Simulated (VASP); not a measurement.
Crystal: Sn3Ru.

```
CELL_PARAMETERS angstrom
3.38001 1.95145 2.23937
-3.38001 1.95145 2.23937
0.00000 -3.90290 2.23937
ATOMIC_POSITIONS crystal
Sn 0.50000 0.00000 0.00000
Sn 0.00000 0.50000 0.00000
Sn 0.00000 0.00000 0.50000
Ru 0.50000 0.50000 0.50000
```

* Program: VASP 6.6.1
* Task: relaxation of cell and atoms
* Functional: PBE
* Potentials or basis: VASP PAW PBE potentials, release 64 (Sn_d, Ru_pv)
* Cutoff: 600 eV
* k mesh: 12 × 12 × 12
* Occupations: gaussian, width 0.1 eV
* Spin: no spin polarisation

At the start: pressure 0.3 GPa; volume 22.16 Å³/atom.

Q: Where does the relaxation end?

A: Over 7 steps the energy falls by 6.5 meV/atom and the volume is 22.48 Å³/atom (+1.5 %); space group R-3m (No. 166, to 0.1 Å) before and after.

The path:
| step | energy change (eV) | largest force (eV/Å) | pressure (GPa) | volume (Å³) |
| --- | --- | --- | --- | --- |
| 1 | 0.0000 | 0.0000 | 0.26 | 88.62 |
| 2 | -0.0075 | 0.0000 | -0.07 | 89.08 |
| 3 | -0.0190 | 0.0000 | -0.63 | 90.08 |
| 4 | -0.0151 | 0.0000 | -1.50 | 91.98 |
| 5 | -0.0218 | 0.0000 | -0.92 | 90.70 |
| 6 | -0.0259 | 0.0000 | -0.23 | 90.10 |
| 7 | -0.0262 | 0.0000 | -0.03 | 89.92 |

Final structure:
```yaml
crystal:
  lattice:
    - [3.47616, 2.00696, 2.14806]
    - [-3.47616, 2.00696, 2.14806]
    - [0.00000, -4.01392, 2.14806]
  atoms:
    - { symbol: Sn, position: [0.50000, 0.00000, 0.00000] }
    - { symbol: Sn, position: [0.00000, 0.50000, 0.00000] }
    - { symbol: Sn, position: [0.00000, 0.00000, 0.50000] }
    - { symbol: Ru, position: [0.50000, 0.50000, 0.50000] }
```

Time and hardware: the PBE cell relaxation behind this (4 atoms in its input) needed 20 min of wall time on one MPI rank of Intel Xeon 6975P-C (Granite Rapids). Command: `mpirun -np 1 vasp_std > vasp.out`. The host was shared with other jobs.
